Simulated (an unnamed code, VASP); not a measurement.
## One calculation of CdSe, two programs

Contents of INCAR:

```
  PREC = Accurate
  ENCUT = 520
  EDIFF = 1E-7
  ISMEAR = 0
  SIGMA = 0.05
  LREAL = False
  LASPH = True
  NELM = 60
  ALGO = Normal
  ISIF = 2
  LWAVE = False
  LCHARG = True
  GGA = PE
  LELF = True
  LVHAR = True
  NBANDS = 26
```

The input KPOINTS:

```
regular mesh
0
Gamma
  6 6 4
```

The input POSCAR:

```
CdSe
1.0
    4.2984999142      0.0000000000      0.0000000000
   -2.1492499571      3.7226101239      0.0000000000
    0.0000000000      0.0000000000      7.0152000000
Cd Se
2 2
Direct
    0.5619789828      0.3333333333      0.0320732125
    0.3333333333      0.6666666667      0.5000000000
    0.6666666667      0.3333333333      0.3750000000
    0.3333333333      0.6666666667      0.8750000000
```

Input for the unnamed code:

```yaml
crystal:
  lattice:
    - [4.2984999142, 0.0, 0.0]
    - [-2.1492499571, 3.7226101239, 0.0]
    - [0.0, 0.0, 7.0152]
  atoms:
    - { symbol: Cd, position: [0.5619789828, 0.3333333333, 0.0320732125] }
    - { symbol: Cd, position: [0.3333333333, 0.6666666667, 0.5] }
    - { symbol: Se, position: [0.6666666667, 0.3333333333, 0.375] }
    - { symbol: Se, position: [0.3333333333, 0.6666666667, 0.875] }
basis:
  ecutwfc: 420
kpoints:
  mp_grid: { grid: [6, 6, 4] }
hamiltonian:
  xc: pbe
scf:
  occupations: { method: gaussian, width: 0.05 }
output:
  forces: true
  stress: true
  eigenvalues: true
```

Alike in both runs: task single point; functional PBE; k mesh 6 × 6 × 4; occupations gaussian, width 0.05 eV; no spin polarisation.

|  | VASP | unnamed code |
| --- | --- | --- |
| version | VASP 6.6.1 | unnamed code |
| potentials or method | VASP PAW PBE potentials, release 64 (Cd, Se) | scalar-relativistic, plane waves, PAW |
| plane-wave cutoff (eV) | 520 | 420 |
| valence electrons in the cell | 36 | 72 |

|  | VASP | unnamed code | unnamed code less VASP |
| --- | --- | --- | --- |
| gap on the k mesh at the Fermi level (eV) | 0.48 | 0.48 | +0.003 |
| least direct gap on the mesh (eV) | 0.48 | 0.48 | +0.003 |
| pressure (GPa) | 5.4 | 5.0 | -0.39 |
| traceless stress, the component that is largest in VASP (GPa) | 3.39 | 3.26 | -0.123 |
| rms of the force components (eV/Å) | 0.946 | 0.917 | -0.0289 |

Atom by atom the forces differ by 0.029 eV/Å (rms over components). VASP's potentials hold 36 valence electrons a cell and the unnamed code's 72, so a difference there can come from the potentials and not from the codes.

Time and hardware:

- unnamed code: 25 s of wall time on 1 thread of an Arm Neoverse V2, started by `dft run input.yaml --threads 1 --pin off --max-ram 2560MiB --backend cpu --events-out ev --progress --plain --runs-dir out`.

Each run was timed once on a shared host, so it is rough. A time includes anything else that the run computed. The unnamed code was a development build. These times show the scale of the cost.
